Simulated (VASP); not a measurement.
Input of a VASP 6.6.1 run:

File INCAR:

```
PREC = Accurate
ENCUT = 520
EDIFF = 1E-7
ISMEAR = 0
SIGMA = 0.1
LREAL = F
LASPH = T
NELM = 60
ALGO = Normal
ISIF = 2
LWAVE = F
LCHARG = F
GGA = PE
NBANDS = 37
```

Contents of KPOINTS:

```
regular mesh
0
Gamma
  10 10 6
```

The input POSCAR:

```
ZrTaN
1.0
    3.9111939869      0.0000000000      0.0000000000
    0.0000000000      3.9111939869      0.0000000000
    0.0000000000      0.0000000000      6.3028903533
Zr Ta N
2 2 2
Direct
    0.0000000000      0.0000000000      0.7500000000
    0.0000000000      0.0000000000      0.2500000000
    0.5000000000      0.5000000000      0.0000000000
    0.5000000000      0.5000000000      0.5000000000
    0.5000000000      0.0000000000      0.5000000000
    0.0000000000      0.5000000000      0.0000000000
```

Potentials or basis: VASP PAW PBE potentials, release 64 (Zr_sv, Ta_pv, N).

The run is started by

```bash
$ cat potpaw_PBE.64/Zr_sv/POTCAR potpaw_PBE.64/Ta_pv/POTCAR potpaw_PBE.64/N/POTCAR > POTCAR
$ mpirun -np 1 vasp_std > vasp.out
```

(1) Estimate the band gap on the k mesh.

(2) Estimate the pressure.

Results:

(1) zero (bands 28 and 29 overlap by 0.37 eV).

(2) 0.3 GPa.

Caveat: spin-orbit coupling is left out, which moves the levels of the heavy elements.

Timing: the PBE single point behind this (6 atoms in its input) took 2.3 min of wall time on one MPI rank of Intel Xeon 6975P-C (Granite Rapids). The host was shared with other jobs, which can slow a run.
